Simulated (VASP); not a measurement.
# AgH16O8F in VASP: a series of runs, part 2 of 2

VASP 6.6.1.

## 3. Single point, PBE+D3(BJ)

The input, INCAR:

```
ALGO = Normal
EDIFF = 1E-6
ENCUT = 520
GGA = PE
GGA_COMPAT = F
ISIF = 2
ISMEAR = -1
IVDW = 12
LASPH = T
LCHARG = F
LREAL = F
LWAVE = F
NBANDS = 60
NELM = 120
PREC = Accurate
SIGMA = 0.05
```

The input, KPOINTS:

```
k-points
0
Gamma
  1 1 1
```

The input, POSCAR:

```
AgH16O8F
1.0
    6.7853200000      0.0000000000      0.0000000000
    0.0000000000      6.7853200000      0.0000000000
    0.0000000000      0.0000000000      6.7853200000
O H Ag F
8 16 1 1
Direct
    0.3467043559      0.7654465817      0.1869182294
    0.9081369781      0.2788077791      0.5017744189
    0.8282586525      0.8356864525      0.6352390160
    0.4965572736      0.1474359352      0.4683935319
    0.6414730624      1.0519916526     -0.0461732092
    0.2633037204      0.4921949149      0.6225056445
    0.1663001892      0.1003637264      0.2225981973
    0.6198233834      0.4213655362      0.8277723085
    0.2520146434      0.7460075575      0.0750590982
    0.3077820943      0.6762982439      0.2918064292
    1.0118756374      0.3662760194      0.5518825936
    0.9577882841      0.1929901611      0.3944544988
    0.9513626476      0.8350085184      0.7139383257
    0.8317072739      0.9703742786      0.5665318659
    0.6252173811      0.2178673961      0.4855776883
    0.4062151822      0.2417866807      0.3952503345
    0.5700983889      0.9466907972      0.0302270195
    0.7275264836      0.9766672758     -0.1404650039
    0.3917722377      0.4812595427      0.6952214487
    0.1940807508      0.6057930945      0.6725843438
    0.1295148939      0.1014395784      0.0820005541
    0.2400328945     -0.0319071171      0.2281248342
    0.7111086876      0.3904605826      0.7200249951
    0.6279291176      0.2893157581      0.8922644768
    0.3419735547      0.0143250429      0.7101949503
    0.1357047273      0.8258858831      0.8501293970
```

Potentials or basis: VASP PAW PBE potentials, release 64 (O, H, Ag, F).

The run is started by

```bash
$ cat potpaw_PBE.64/O/POTCAR potpaw_PBE.64/H/POTCAR potpaw_PBE.64/Ag/POTCAR potpaw_PBE.64/F/POTCAR > POTCAR
$ mpirun -np 1 vasp_gam > vasp.out
```

It took 27 s on 1 thread of AMD EPYC 7R13 (Zen 3), shared host; peak memory 0.3 GiB.

Results (log left out):

| Quantity | Value |
| --- | --- |
| Free energy | -123.7553 eV |
| Pressure | -1.5 GPa |
| Largest force | 2.363 eV/Å |
| Dispersion energy per atom | -0.040 eV |

Forces in eV/Å, atoms in the order of the input:
```
O   -0.323 -0.004 -0.706
O   -0.983 -0.436  0.013
O   -0.523  2.136 -0.863
O    0.020  1.508 -0.986
O   -0.185 -1.592  0.331
O    0.482 -0.570 -0.574
O    0.009 -0.380 -0.503
O    0.295 -0.576 -0.387
H    0.396 -0.110  0.221
H    0.063 -0.299  0.230
H    0.394 -0.413 -0.350
H    0.698  0.645  0.141
H    0.203 -0.073  0.140
H    0.108 -1.896  0.861
H   -0.607 -0.264 -0.035
H    0.835 -1.113  0.638
H    0.687  0.869 -0.307
H   -0.415  0.015  0.222
H   -0.398 -0.026  0.065
H   -0.032  0.680  0.629
H   -0.101  0.206  0.510
H   -0.311  0.771  0.245
H    0.045  0.681 -0.123
H   -0.522  0.421  0.360
Ag  -0.109 -0.067 -0.133
F    0.271 -0.115  0.360
```

Stress tensor (GPa, compression positive):
```
-1.44 -0.09 -0.31
-0.09 -1.79  0.29
-0.31  0.29 -1.15
```

Levels at points of the mesh, in eV from the Fermi level:
| k point | band 39 | band 40 | band 41 | band 42 | band 43 | band 44 |
| --- | --- | --- | --- | --- | --- | --- |
| (0.00, 0.00, 0.00) | -2.11 | -1.99 | -1.29 | 1.94 | 4.64 | 5.16 |

Caveat: the k points lie up to 0.93 Å⁻¹ apart, too coarse for converged energies, forces and pressures.

## 4. Single point, PBE+D3(BJ)

The input, INCAR:

```
SYSTEM = AgH16O8F
PREC = Accurate
ENCUT = 520
EDIFF = 1E-6
ISMEAR = -1
SIGMA = 0.05
LREAL = .FALSE.
LASPH = .TRUE.
NELM = 120
ALGO = Normal
ISIF = 2
LWAVE = .FALSE.
LCHARG = .FALSE.
GGA = PE
IVDW = 12
NBANDS = 60
GGA_COMPAT = .FALSE.
```

The input, KPOINTS:

```
regular mesh
0
G
  1 1 1
  0 0 0
```

The input, POSCAR:

```
AgH16O8F
1.0
    6.7853200000      0.0000000000      0.0000000000
    0.0000000000      6.7853200000      0.0000000000
    0.0000000000      0.0000000000      6.7853200000
O H Ag F
8 16 1 1
Direct
    0.3392765559      0.7745397417      0.2033949762
    0.8937087713      0.2464880065      0.5263863753
    0.8049878267      0.8373960255      0.6701231482
    0.5303950293      0.1487181150      0.4721369073
    0.6624300696      1.0422647716     -0.0342061981
    0.2719400117      0.5041766637      0.5985274092
    0.1427346094      0.1247398796      0.2330914386
    0.5955503941      0.4502809005      0.8284355049
    0.2663396863      0.7412767563      0.0781098017
    0.3224313665      0.6618405617      0.2928380681
    0.9984348564      0.2731779783      0.6165074013
    0.9479435016      0.2199748870      0.3978589072
    0.9352985563      0.8489061680      0.7360448733
    0.7982674362      0.9032735376      0.5445579575
    0.6392624077      0.2277711294      0.5229082785
    0.4485123767      0.2248825405      0.3836812413
    0.6553559744      0.9661445591      0.0889567478
    0.7103275896      0.9440085361     -0.1263462888
    0.4007180207      0.4917527840      0.6771382927
    0.2264299989      0.6263227084      0.6643164950
    0.0838280287      0.1360436943      0.1027954466
    0.1933291282     -0.0078994064      0.2312639640
    0.7092369999      0.4961740935      0.7612316000
    0.6180106465      0.3141045669      0.8741960585
    0.3450095206      0.0171399433      0.7045798872
    0.1266852558      0.8443374815      0.8676672581
```

Potentials or basis: VASP PAW PBE potentials, release 64 (O, H, Ag, F).

The run is started by

```bash
$ cat potpaw_PBE.64/O/POTCAR potpaw_PBE.64/H/POTCAR potpaw_PBE.64/Ag/POTCAR potpaw_PBE.64/F/POTCAR > POTCAR
$ mpirun -np 1 vasp_gam > vasp.out
```

OUTCAR:

```text
SYSTEM = AgH16O8F
   PREC = Accurate
   ENCUT = 520
   EDIFF = 1E-6
   ISMEAR = -1
   LREAL = .FALSE.
   LASPH = .TRUE.
   NELM = 120
   ISIF = 2
   GGA = PE
   IVDW = 12
 IVDW          = 12

 ion  position               nearest neighbor table
   1  0.339  0.775  0.203-  10 0.98   9 1.01
   2  0.894  0.246  0.526-  11 0.95  12 0.96
   3  0.805  0.837  0.670-  14 0.96  13 0.99
   4  0.530  0.149  0.472-  16 0.97  15 0.98  25 2.21
   5  0.662  0.042  0.966-  18 0.97  17 0.98
   6  0.272  0.504  0.599-  20 0.99  19 1.03
[... 302 lines left out ...]
  Total       1.35237    -0.27995    -0.91096    -1.05627     1.72821    -1.69061
  in kB       6.93577    -1.43575    -4.67195    -5.41722     8.86333    -8.67047
  external pressure =        0.28 kB  Pullay stress =        0.00 kB

 VOLUME and BASIS-vectors are now :
 -----------------------------------------------------------------------------
  energy-cutoff  :      520.00
  volume of cell :      312.40
      direct lattice vectors                 reciprocal lattice vectors
     6.785320000  0.000000000  0.000000000     0.147376984  0.000000000  0.000000000
     0.000000000  6.785320000  0.000000000     0.000000000  0.147376984  0.000000000
     0.000000000  0.000000000  6.785320000     0.000000000  0.000000000  0.147376984

 POSITION                                       TOTAL-FORCE (eV/Angst)
 -----------------------------------------------------------------------------------
      2.30210      5.25550      1.38010        -0.518771     -0.487285     -0.625514
      6.06410      1.67250      3.57170        -1.567676      0.204470      0.521763
      5.46210      5.68200      4.54700        -0.656257     -1.029342      0.440747
      3.59890      1.00910      3.20360        -0.786861     -0.914062      0.052323
      4.49480      0.28678      6.55322        -0.373012      0.363446      1.380083
      1.84520      3.42100      4.06120         1.022210      0.689099      0.934790
[... 18 lines left out ...]
      2.34100      0.11630      4.78080        -0.132468     -0.191455      0.044990
      0.85960      5.72910      5.88740         0.491816      0.147108     -0.262563
 -----------------------------------------------------------------------------------
    total drift:                                0.002629     -0.000693      0.000431

  FREE ENERGIE OF THE ION-ELECTRON SYSTEM (eV)
  ---------------------------------------------------
  free  energy   TOTEN  =      -123.8442274477 eV

  energy  without entropy=     -123.8442274477  energy(sigma->0) =     -123.84422745
```

Wall time 26 s (1 thread of AMD EPYC 7R13 (Zen 3), shared host); peak memory 0.3 GiB.

What came out:

| Item | Value |
| --- | --- |
| Free energy | -123.8442 eV |
| Pressure | 0.0 GPa |
| Largest force | 1.665 eV/Å |
| Dispersion energy per atom | -0.040 eV |

Forces on the atoms (eV/Å):
```
O   -0.519 -0.487 -0.626
O   -1.568  0.204  0.522
O   -0.656 -1.029  0.441
O   -0.787 -0.914  0.052
O   -0.373  0.363  1.380
O    1.022  0.689  0.935
O   -0.646  1.322 -0.201
O   -1.240 -0.561  0.699
H    0.493  0.307  0.775
H   -0.025  0.175 -0.040
H    0.871  0.385  0.172
H    0.998 -0.221 -0.588
H    0.415  0.105 -0.361
H    0.348  0.385 -0.048
H    0.703  0.330  0.011
H   -0.280  0.261 -0.180
H   -0.415  0.500 -0.153
H    0.398 -0.387 -1.253
H   -0.701 -0.458 -0.555
H   -0.473 -0.312 -0.267
H   -0.021  0.077 -0.103
H    0.705 -1.333  0.197
H    1.189  0.456 -0.589
H    0.202  0.185  0.000
Ag  -0.132 -0.191  0.045
F    0.492  0.147 -0.263
```

Stress tensor (GPa, compression positive):
```
 0.69 -0.54 -0.87
-0.54 -0.14  0.89
-0.87  0.89 -0.47
```

Caveat: the k points lie up to 0.93 Å⁻¹ apart, too coarse for converged energies, forces and pressures.

## 5. Overview

| cell | pressure (GPa) | largest force (eV/Å) |
| --- | --- | --- |
| as given, atomic positions A | 0.7 | 2.27 |
| as given, atomic positions B | -1.5 | 2.36 |
| as given, atomic positions C | 0.0 | 1.66 |

Alike in all rows: task single point; level PBE+D3(BJ); potentials or basis VASP PAW PBE potentials, release 64 (O, H, Ag, F); no spin polarisation; k mesh 1 × 1 × 1; cutoff (eV) 520; smearing fermi-dirac 0.05 eV.

Caveats: all runs use coarse meshes.

Total energies depend on the potentials used, so only differences within one code and one set of settings carry meaning.
